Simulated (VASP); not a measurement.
The system is NaLaTe2.

```
Na Te La
1.0
     4.76260    0.00000    0.00000
     0.00000    4.76260    0.00000
     0.00000    0.00000   13.47066
Na Te La
2 4 2
Direct
  0.50000 0.00000 0.87500
  0.00000 0.50000 0.12500
  0.50000 0.00000 0.12500
  0.00000 0.50000 0.37500
  0.50000 0.00000 0.62500
  0.00000 0.50000 0.87500
  0.50000 0.00000 0.37500
  0.00000 0.50000 0.62500
```

| Quantity | Value |
| --- | --- |
| Program | VASP 6.6.1 |
| Task | relaxation of cell and atoms |
| Functional | PBEsol |
| Potentials or basis | VASP PAW PBE potentials, release 64 (Na_pv, Te, La) |
| Cutoff | 600 eV |
| k mesh | 4 × 4 × 2 |
| Occupations | fermi-dirac, width 0.03 eV |
| Spin | no spin polarisation |

At the start: pressure -4.5 GPa; volume 38.19 Å³/atom.

How do energy, volume and symmetry change on relaxing?

Over 38 steps the energy falls by 156.1 meV/atom and the volume is 33.96 Å³/atom (-11.1 %); space group P4/nmm (No. 129, to 0.1 Å) before and after.

The path:
| step | energy change (eV) | largest force (eV/Å) | pressure (GPa) | volume (Å³) |
| --- | --- | --- | --- | --- |
| 1 | 0.0000 | 1.3539 | -4.52 | 305.55 |
| 2 | -0.9760 | 1.0051 | 0.88 | 260.31 |
| 3 | -0.9776 | 1.0342 | 0.69 | 261.53 |
| 4 | -1.0963 | 0.5011 | 0.74 | 263.11 |
| 5 | -1.1342 | 0.4112 | 0.95 | 264.69 |
| 6 | -1.1766 | 0.3164 | -0.65 | 274.72 |
| 7 | -1.1805 | 0.3002 | -0.31 | 272.33 |
| 8 | -1.1982 | 0.2578 | -0.16 | 271.40 |
| 9 | -1.2280 | 0.1450 | 0.29 | 268.59 |
| 10 | -1.2308 | 0.1023 | 0.51 | 267.38 |
| 11 | -1.2425 | 0.0680 | 0.15 | 269.88 |
| 12 | -1.2453 | 0.0522 | -0.12 | 271.88 |
| 13 | -1.2462 | 0.0594 | 0.00 | 271.32 |
| 14 | -1.2462 | 0.0592 | -0.02 | 271.32 |
| 15 | -1.2468 | 0.0380 | 0.01 | 271.03 |
| 16 | -1.2471 | 0.0329 | 0.02 | 270.70 |
| 17 | -1.2471 | 0.0302 | 0.02 | 270.55 |
| 18 | -1.2475 | 0.0287 | 0.06 | 270.54 |
| 19 | -1.2478 | 0.0291 | 0.07 | 270.53 |
| 20 | -1.2476 | 0.0317 | 0.10 | 270.50 |
| 21 | -1.2479 | 0.0297 | 0.08 | 270.52 |
| 22 | -1.2480 | 0.0269 | 0.05 | 270.63 |
| 23 | -1.2482 | 0.0233 | 0.05 | 270.78 |
| 24 | -1.2484 | 0.0188 | -0.03 | 271.07 |
| 25 | -1.2484 | 0.0230 | -0.01 | 271.17 |
| 26 | -1.2484 | 0.0317 | -0.07 | 271.37 |
| 27 | -1.2484 | 0.0267 | -0.03 | 271.26 |
| 28 | -1.2484 | 0.0295 | -0.03 | 271.32 |
| 29 | -1.2486 | 0.0291 | -0.02 | 271.26 |
| 30 | -1.2488 | 0.0280 | -0.04 | 271.09 |
| 31 | -1.2485 | 0.0249 | 0.06 | 270.75 |
| 32 | -1.2488 | 0.0274 | 0.01 | 271.00 |
| 33 | -1.2488 | 0.0141 | 0.03 | 271.04 |
| 34 | -1.2489 | 0.0115 | 0.02 | 271.08 |
| 35 | -1.2489 | 0.0139 | 0.02 | 271.22 |
| 36 | -1.2489 | 0.0136 | -0.01 | 271.43 |
| 37 | -1.2489 | 0.0116 | -0.01 | 271.49 |
| 38 | -1.2490 | 0.0027 | -0.02 | 271.68 |

Final structure:
```
Na Te La
1.0
     4.54056    0.00000    0.00000
     0.00000    4.54056    0.00000
     0.00000    0.00000   13.17780
Na Te La
2 4 2
Direct
  0.50000 0.00000 0.89125
  0.00000 0.50000 0.10875
  0.50000 0.00000 0.13278
  0.00000 0.50000 0.38826
  0.50000 0.00000 0.61174
  0.00000 0.50000 0.86722
  0.50000 0.00000 0.35642
  0.00000 0.50000 0.64358
```

Caveat: the PAW data sets were made with another functional, which shifts forces and pressure a little.

The PBEsol cell relaxation behind this (8 atoms in its input) needed 53 min of wall time on one MPI rank of Intel Xeon Platinum 8488C (Sapphire Rapids). Command: `mpirun -np 1 vasp_std > vasp.out`. The host was shared with other jobs.
